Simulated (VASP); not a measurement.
# AlSi16C16 (a cell with a defect) in VASP: further runs, part 2 of 2

VASP 6.6.1.

## 3. Single point, PBE, collinear spin

INCAR

```
  ALGO = Normal
  EDIFF = 1E-6
  ENCUT = 520
  GGA = PE
  GGA_COMPAT = False
  ISIF = 2
  ISMEAR = -1
  ISPIN = 2
  LASPH = True
  LCHARG = False
  LORBIT = 11
  LREAL = Auto
  LWAVE = False
  MAGMOM = 0 0.01 0.01 0.01 0 0.01 0.01 0 0 0.01 0.01 0 0 0.01 0.05 0 0 0 0.02 0.01 0.04 0 0 0 0 0.01 0 0 0 0 0.02 0 0.01
  NBANDS = 92
  NELM = 200
  NUPDOWN = 1.0
  PREC = Accurate
  SIGMA = 0.01
```

KPOINTS

```
k-points
0
Gamma
  1 1 1
```

POSCAR

```
AlSi16C16
1.0
    6.1879230300      0.0000000600      0.0000000000
   -3.0939615600      5.3588985100      0.0000000000
    0.0000000000      0.0000000000     10.1287833600
Si C Al
16 16 1
Direct
    0.3326374975      0.1703935946      0.9438709132
    0.1745802263      0.3308008141      0.4359231354
   -0.0084295000      0.0057366267      0.6868101284
    0.0043663328     -0.0050432006      0.1913047136
    0.3028440497      0.7013547607      0.9704996790
    0.1761791935      0.8274405610      0.4404491479
   -0.0168951271      0.5027070388      0.6919116296
    0.0006118164      0.4985759657      0.1938268329
    0.8336333081      0.1704913702      0.9445938036
    0.6837930026      0.3193861492      0.4350774267
    0.5074038903      0.0217417757      0.6908453613
    0.5055752350      0.0032439446      0.1953426122
    0.8233630494      0.6633631788      0.9432797267
    0.6701631854      0.8249266060      0.4355460911
    0.5804972701      0.4168246443      0.6347100902
    0.4992521601      0.5021574798      0.1928627487
    0.3252842297      0.1931939891      0.7474451502
    0.1651477653      0.3275262606      0.2472943601
    0.0036325060     -0.0033372530      0.5008934262
    0.0013120215     -0.0053443819      0.0004629381
    0.2706890551      0.7374341903      0.7877481151
    0.1718319378      0.8320846124      0.2525991434
    0.0186071070      0.5010173255      0.5027599879
   -0.0238426522      0.4948188506      0.0101221436
    0.8397027001      0.1702596061      0.7563229193
    0.6710627023      0.3338329615      0.2522739315
    0.5036506803     -0.0162259147      0.5016422821
    0.5088346877      0.0269712086      0.0118709223
    0.7989230346      0.6696092388      0.7479307959
    0.6727612946      0.8350973528      0.2475658636
    0.5098108012      0.4891628316      0.4763277907
    0.4814048564      0.5143157621     -0.0089691917
    0.4295079980      0.5406762171      0.8001695477
```

Potentials or basis: VASP PAW PBE potentials, release 64 (Si, C, Al).

Command:

```bash
$ cat potpaw_PBE.64/Si/POTCAR potpaw_PBE.64/C/POTCAR potpaw_PBE.64/Al/POTCAR > POTCAR
$ mpirun -np 1 vasp_gam > vasp.out
```

OUTCAR:

```text
EDIFF = 1E-6
   ENCUT = 520
   GGA = PE
   ISIF = 2
   ISMEAR = -1
   ISPIN = 2
   LASPH = True
   LORBIT = 11
   LREAL = Auto
   NELM = 200
   NUPDOWN = 1.0
   PREC = Accurate

 ion  position               nearest neighbor table
   1  0.333  0.170  0.944-  28 1.85  20 1.87  32 1.91  17 2.00  33 2.52   5 2.83  13 3.04   4 3.06
                            16 3.09   9 3.09  11 3.09   9 3.10  12 3.13  13 3.14
   2  0.175  0.331  0.436-  31 1.84  23 1.88  19 1.91  18 1.91  10 3.00  16 3.02  15 3.05   8 3.06
                            14 3.06   4 3.06   6 3.07   3 3.08   6 3.12  14 3.13
[... 480 lines left out ...]
     -3.05134      5.33187      1.93768        -0.040721      0.044248      0.007467
     -0.29599      3.75849      9.82998         0.022484     -0.061779      0.198232
     -1.46989      4.43417      4.46121        -0.084777      0.027919      0.014922
[... 25 lines left out ...]
      1.38762      2.75617     10.03794         0.068145     -0.011569      0.115928
      0.98493      2.89743      8.10474         0.487360      0.253923      0.136239
 -----------------------------------------------------------------------------------
    total drift:                               -0.053004      0.011720      0.005512

  FREE ENERGIE OF THE ION-ELECTRON SYSTEM (eV)
  ---------------------------------------------------
  free  energy   TOTEN  =      -218.8249845106 eV

  energy  without entropy=     -218.8249845106  energy(sigma->0) =     -218.82498451

 total charge

# of ion       s       p       d       tot
------------------------------------------
    1        0.660   0.961   0.000   1.621
    2        0.661   0.984   0.000   1.645
    3        0.685   0.972   0.000   1.657
    4        0.678   0.981   0.000   1.659
    5        0.672   1.033   0.000   1.705
    6        0.662   0.990   0.000   1.652
[... 25 lines left out ...]
   32        0.793   1.753   0.000   2.546
   33        0.371   0.498   0.000   0.869
--------------------------------------------------
tot         23.990  44.627   0.000  68.617

 magnetization (x)

# of ion       s       p       d       tot
------------------------------------------
    1        0.001   0.017   0.000   0.017
    2       -0.000   0.000   0.000  -0.000
    3        0.022   0.002   0.000   0.024
    4        0.004   0.008   0.000   0.012
    5        0.017   0.038   0.000   0.055
    6       -0.000   0.000   0.000   0.000
[... 25 lines left out ...]
   32       -0.003  -0.013   0.000  -0.016
   33        0.004   0.003   0.000   0.008
--------------------------------------------------
tot          0.139   0.093   0.000   0.232
```

OSZICAR:

```text
N       E                     dE             d eps       ncg     rms          rms(c)
DAV:   1     0.868672150907E+03    0.86867E+03   -0.67721E+04   368   0.136E+03
DAV:   2    -0.136027539984E+03   -0.10047E+04   -0.92075E+03   544   0.270E+02
DAV:   3    -0.250647739900E+03   -0.11462E+03   -0.11252E+03   448   0.869E+01
DAV:   4    -0.254076109405E+03   -0.34284E+01   -0.34116E+01   456   0.164E+01
DAV:   5    -0.254154825915E+03   -0.78717E-01   -0.78608E-01   448   0.258E+00    0.374E+01
DAV:   6    -0.220053047786E+03    0.34102E+02   -0.10745E+02   432   0.239E+01    0.166E+01
DAV:   7    -0.218953818183E+03    0.10992E+01   -0.10712E+01   480   0.799E+00    0.735E+00
DAV:   8    -0.218826799140E+03    0.12702E+00   -0.73754E-01   440   0.242E+00    0.251E+00
DAV:   9    -0.218820563888E+03    0.62353E-02   -0.98961E-02   432   0.980E-01    0.894E-01
DAV:  10    -0.218823003012E+03   -0.24391E-02   -0.12155E-02   440   0.319E-01    0.351E-01
DAV:  11    -0.218824261118E+03   -0.12581E-02   -0.24805E-03   480   0.158E-01    0.176E-01
DAV:  12    -0.218824903076E+03   -0.64196E-03   -0.76442E-04   416   0.946E-02    0.621E-02
DAV:  13    -0.218824970317E+03   -0.67241E-04   -0.15947E-04   464   0.399E-02    0.279E-02
DAV:  14    -0.218824979116E+03   -0.87986E-05   -0.15719E-05   432   0.126E-02    0.118E-02
DAV:  15    -0.218824983205E+03   -0.40890E-05   -0.70604E-06   424   0.861E-03    0.485E-03
DAV:  16    -0.218824984304E+03   -0.10993E-05   -0.10707E-06   280   0.353E-03    0.220E-03
DAV:  17    -0.218824984511E+03   -0.20635E-06   -0.28039E-07   256   0.176E-03
   1 F= -.21882498E+03 E0= -.21882498E+03  d E =-.583576E-11  mag=     1.0000
```

stdout:

```text
POSCAR found type information on POSCAR SiC Al
 POSCAR found :  3 types and      33 ions
 scaLAPACK will be used
 LDA part: xc-table for (Slater+PW92), standard interpolation
 POSCAR, INCAR and KPOINTS ok, starting setup
 FFT: planning ... GRIDC
 FFT: planning ... GRID_SOFT
 FFT: planning ... GRID
 WAVECAR not read
 entering main loop
```

Run time: 5 min. Hardware: 1 thread of Intel Xeon 8259CL, shared host; peak memory 0.51 GiB.

Results:

| Item | Value |
| --- | --- |
| Free energy | -218.8250 eV |
| Pressure | 11.6 GPa |
| Largest force | 0.724 eV/Å |
| Net moment | 1.00 μB per cell |
| Site moments | Si +0.02, -0.00, +0.01, +0.06, +0.00 (each value once); C -0.00, +0.00, +0.02, +0.01, -0.02 (each value once); Al +0.01 μB |
| Valence electrons inside the program's atomic spheres | Si 1.62, 1.65, 1.66, 1.71, 1.60, 1.64, 1.87, 1.59 (each value once); C 2.56, 2.58, 2.57, 2.55, 2.63, 2.61, 2.59, 2.64 (each value once); Al 0.87 |

Forces in eV/Å, atoms in the order of the input:
```
Si   0.034 -0.015  0.021
Si  -0.072  0.026 -0.008
Si  -0.015 -0.004  0.038
Si  -0.041  0.044  0.007
Si   0.022 -0.062  0.198
Si  -0.085  0.028  0.015
Si   0.066 -0.084 -0.006
Si  -0.057 -0.017  0.023
Si  -0.015  0.028 -0.011
Si  -0.072  0.022 -0.019
Si  -0.057 -0.146  0.013
Si  -0.035  0.003 -0.018
Si   0.070  0.035  0.042
Si  -0.073  0.060  0.007
Si  -0.258  0.199 -0.056
Si  -0.028  0.002  0.068
C    0.159 -0.128 -0.079
C   -0.065  0.023  0.011
C   -0.073  0.028  0.011
C    0.008  0.046 -0.021
C    0.479 -0.361 -0.406
C   -0.061  0.017 -0.013
C   -0.097  0.010 -0.017
C    0.001  0.001  0.064
C   -0.079 -0.052 -0.009
C   -0.029 -0.030 -0.023
C   -0.097  0.061  0.003
C    0.011 -0.060 -0.040
C    0.011  0.009  0.062
C   -0.041  0.040  0.004
C   -0.065  0.035 -0.114
C    0.068 -0.012  0.116
Al   0.487  0.254  0.136
```

Caveat: the k points lie up to 1.17 Å⁻¹ apart, too coarse for converged energies, forces and pressures; the total moment is fixed, so each spin has its own Fermi level and the state may be an excited one.
